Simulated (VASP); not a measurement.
BiB:

```xyz
2
Lattice="0.0000 2.7449 2.7449 2.7586 0.0000 2.7449 2.7586 2.7449 0.0000" Properties=species:S:1:pos:R:3 pbc="T T T"
B     0.0000    0.0000    0.0000
Bi    1.3793    1.3724    1.3724
```

This cell differs from its parent crystal: uniaxial x strain +0.5%.

Base run:

```yaml
Program: VASP 6.6.1
Functional: r2SCAN
Potentials_or_basis: VASP PAW PBE potentials, release 64 (B, Bi_d)
Cutoff: 550 eV
k_mesh: 8 × 8 × 8
Occupations: gaussian, width 0.01 eV
Spin: no spin polarisation
```

Its results: band gap on the k mesh 0.34 eV; pressure -0.5 GPa.

**Question.** The run is repeated on the same cell with these changes: functional from r2SCAN to PBE; cutoff from 550 eV to 500 eV; occupations from gaussian, width 0.01 eV to fermi-dirac, width 0.02 eV. What comes out?

**Answer.** Band gap on the k mesh 0.23 eV; pressure 0.8 GPa.

Caveats: the structure was generated, so it needn't be the stable form of BiB; spin-orbit coupling is left out, which moves the levels of the heavy elements; the PAW data sets were made with another functional, which shifts forces and pressure a little (at least some runs).

A k mesh can miss the band edges.

Wall time of the runs with 2 atoms in the input: PBE single point, 15 s; r2SCAN single point, 2.9 min. They ran on one MPI rank of Intel Xeon 8481C. Launch command: `mpirun -np 1 vasp_std > vasp.out`. This isn't a like-for-like benchmark. The hosts were shared with other jobs.
